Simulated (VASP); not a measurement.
Runs of VASP 6.6.1 on Y. The structure is that of space group P6/mmm (No. 191), or close to it. The cells are those of the table. The cell was generated, and may not be a known phase.

| task | cell | k mesh | cutoff (eV) | gap on the mesh (eV) | pressure (GPa) | relaxed volume (Å³/atom) |
| --- | --- | --- | --- | --- | --- | --- |
| single point | a = 3.443, b = 3.443, c = 3.202 Å, angles 90.0, 90.0, 119.8°, 1 atom | 6 × 6 × 4 | 520 | none | 0.0 | - |
| single point | a = 3.422, b = 3.422, c = 3.331 Å, angles 90.0, 90.0, 120.0°, 1 atom | 18 × 18 × 18 | 520 | none | -0.1 | - |
| relaxation of cell and atoms | relaxed from a = 3.448, b = 3.448, c = 3.202 Å, angles 90.0, 90.0, 120.0°, 1 atom | 6 × 6 × 6 | 600 | none | 0.0 | (a) |
| relaxation of cell and atoms | relaxed from a = 3.449, b = 3.449, c = 3.235 Å, angles 90.0, 90.0, 120.0°, 1 atom | 18 × 18 × 18 | 600 | none | 0.0 | 33.70 |
| single point | a = 3.449, b = 3.449, c = 3.235 Å, angles 90.0, 90.0, 120.0°, 1 atom | 6 × 6 × 6 | 520 | none | -0.1 | - |

Alike in all rows: level PBE; potentials or basis VASP PAW PBE potentials, release 64 (Y_sv); no spin polarisation; smearing gaussian 0.1 eV.

Problem. Fill in the values left out.

Solution. (a) 33.32.

Caveats: some runs use coarse meshes.

A k mesh can miss the band edges, and the runs leave out spin-orbit coupling on Y.

A gap of «none» marks levels without a gap at the run's occupations.

Wall times: PBE single point (3 runs), 6.7 to 81 s each; PBE cell relaxation (2 runs), 9.9 s to 3.7 min each. They ran on one MPI rank of Intel Xeon 6975P-C (Granite Rapids). Launch command: `mpirun -np 1 vasp_std > vasp.out`. This isn't a like-for-like benchmark. The hosts were shared with other jobs, which can slow a run.
